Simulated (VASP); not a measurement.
MgBrF, 3 atoms in the cell. The cell holds a slab with vacuum, 3 atoms: a = 3.484 Å, b = 3.484 Å, c = 28.988 Å, α = 90.00°, β = 90.00°, γ = 120.00°. 

```yaml
Program: VASP 6.6.1
Task: single point
Functional: LDA
Potentials_or_basis: VASP PAW LDA potentials, release 64 (Mg, F, Br)
Cutoff: 520 eV
k_mesh: 12 × 12 × 1
Occupations: gaussian, width 0.01 eV
Spin: no spin polarisation
Dipole_correction: yes
Further_INCAR_settings: ALGO = Normal; EDIFF = 1e-06; NBANDS = 15
```

Potentials or basis: VASP PAW LDA potentials, release 64 (Mg, F, Br).

Command:

```bash
$ cat potpaw_LDA.64/Mg/POTCAR potpaw_LDA.64/F/POTCAR potpaw_LDA.64/Br/POTCAR > POTCAR
$ mpirun -np 1 vasp_std > vasp.out
```

Hardware: 1 thread of Intel(R) Xeon(R) Platinum 8259CL CPU @ 2.50GHz (Skylake/Cascade Lake), on a shared host.

Q: Estimate the wall time of this run.

A: Run time: 2.6 min on 1 thread of Intel(R) Xeon(R) Platinum 8259CL CPU @ 2.50GHz (Skylake/Cascade Lake) (shared host), peak memory 0.39 GiB. Counts: scf iterations 23, k points 19.
